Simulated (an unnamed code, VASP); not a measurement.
Two plane-wave programs on Mg4Ge3N

INCAR

```
SYSTEM = Mg4Ge3N
ALGO = Normal
EDIFF = 1E-6
EDIFFG = -0.01
ENCUT = 600
GGA = PE
IBRION = 2
ISIF = 3
ISMEAR = 0
LASPH = .TRUE.
LCHARG = .FALSE.
LREAL = .FALSE.
LWAVE = .FALSE.
NELM = 60
NSW = 100
PREC = Accurate
SIGMA = 0.1
```

File KPOINTS:

```
k-points
0
G
  12 12 2
  0 0 0
```

File POSCAR:

```
Mg4Ge3N
1.0
    3.2639810545      0.0000000000      0.0000000000
   -1.6319905272      2.8266905106      0.0000000000
    0.0000000000      0.0000000000     15.5475169092
Mg Ge N
4 3 1
Direct
    0.3333333333      0.6666666667      0.9327400909
    0.3333333333      0.6666666667      0.3644976012
    0.6666666667      0.3333333333      0.0672599091
    0.6666666667      0.3333333333      0.6355023988
    0.0000000000      0.0000000000      0.5000000000
    0.0000000000      0.0000000000      0.2249228730
    0.0000000000      0.0000000000      0.7750771270
    0.0000000000      0.0000000000      0.0000000000
```

Input for the unnamed code:

```yaml
crystal:
  lattice:
    - [3.2639810545, 0.0, 0.0]
    - [-1.6319905272, 2.8266905106, 0.0]
    - [0.0, 0.0, 15.5475169092]
  atoms:
    - { symbol: Mg, position: [0.3333333333, 0.6666666667, 0.9327400909] }
    - { symbol: Mg, position: [0.3333333333, 0.6666666667, 0.3644976012] }
    - { symbol: Mg, position: [0.6666666667, 0.3333333333, 0.0672599091] }
    - { symbol: Mg, position: [0.6666666667, 0.3333333333, 0.6355023988] }
    - { symbol: Ge, position: [0.0, 0.0, 0.5] }
    - { symbol: Ge, position: [0.0, 0.0, 0.224922873] }
    - { symbol: Ge, position: [0.0, 0.0, 0.775077127] }
    - { symbol: "N", position: [0.0, 0.0, 0.0] }
basis:
  ecutwfc: 420
kpoints:
  mp_grid: { grid: [12, 12, 2] }
hamiltonian:
  xc: pbe
scf:
  occupations: { method: gaussian, width: 0.1 }
output:
  forces: true
  stress: true
  eigenvalues: true
relax:
  adjacent_minimum: "off"
  f_tol: 0.01
  max_steps: 80
  cell: { stress_tol: 0.05 }
```

Change from the starting cell: species swapped into the Mn3CrTe4 type (P-3m1, No. 164).

Alike in both runs: task relaxation of cell and atoms; functional PBE; k mesh 12 × 12 × 2; occupations gaussian, width 0.1 eV; no spin polarisation.

|  | VASP | unnamed code |
| --- | --- | --- |
| version | VASP 6.6.1 | unnamed code |
| potentials or method | VASP PAW PBE potentials, release 64 (Mg, Ge_d, N) | scalar-relativistic, plane waves, PAW |
| plane-wave cutoff (eV) | 600 | 420 |
| valence electrons in the cell | 55 | 87 |

VASP gave:

```
gap on the k mesh at the Fermi level, each at its own relaxed structure (eV)  : none
relaxed volume (Å³/atom)                                                      : 17.74
relaxed length of the cell vector where the two differ most in proportion (Å) : 16.026
```

Q: Estimate the unnamed code's values.

A: gap on the k mesh at the Fermi level, each at its own relaxed structure (eV): none; relaxed volume (Å³/atom): 17.78; relaxed length of the cell vector where the two differ most in proportion (Å): 16.048.

A gap of «none» marks a metal or a gap that the smearing closes. VASP's potentials hold 55 valence electrons a cell and the unnamed code's 87, so a difference there can come from the potentials and not from the codes.

Run times:

|  | unnamed code | VASP |
| --- | --- | --- |
| wall time | 55 s | not given |
| run on | 1 thread | 1 core |
| processor | Intel Xeon Platinum 8488C (Sapphire Rapids) | virtual AMD Turin |
| launch command | `dft run input.yaml --threads 1 --pin off --max-ram 2560MiB --backend cpu --events-out ev --progress --plain --runs-dir out` | `mpirun -np 1 vasp_std > vasp.out` |

Each run was timed once on a host shared with other jobs, which can slow it. The unnamed code's time covers its whole relaxation, of 5 steps. The unnamed code was a development build.
